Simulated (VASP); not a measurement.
# Hf4Te: single point with PBE

Hf4Te:

```
CELL_PARAMETERS angstrom
5.20738 0.00000 0.00000
0.00000 5.20738 0.00000
0.00000 0.00000 5.20738
ATOMIC_POSITIONS crystal
Hf 0.00000 0.50000 0.50000
Hf 0.50000 0.00000 0.50000
Hf 0.50000 0.50000 0.00000
Hf 0.50000 0.50000 0.50000
Te 0.00000 0.00000 0.00000
```

The cell was generated, and may not be a known phase.

```yaml
Program: VASP 6.6.1
Task: single point
Functional: PBE
Potentials_or_basis: VASP PAW PBE potentials, release 64 (Hf_pv, Te)
Cutoff: 500 eV
k_mesh: 3 × 3 × 3
Occupations: gaussian, width 0.2 eV
Spin: no spin polarisation
```

- Pressure: 0.1 GPa
- Band gap on the k mesh: zero (bands 23 and 24 overlap by 1.01 eV)

Levels at points of the mesh, in eV from the Fermi level:
```tsv
k point	band 20	band 21	band 22	band 23	band 24	band 25	band 26	band 27
(0.00, 0.00, 0.00)	-2.63	-2.29	-2.29	-0.89	-0.89	-0.52	1.43	1.43
```

Wall time 18 s on 1 thread of Intel(R) Xeon(R) Processor (Emerald Rapids), with other jobs on the host, peak memory 0.23 GiB.

Caveat: the k points lie up to 0.40 Å⁻¹ apart, too coarse for converged energies and pressures of a metal; spin-orbit coupling is left out, which moves the levels of the heavy elements.
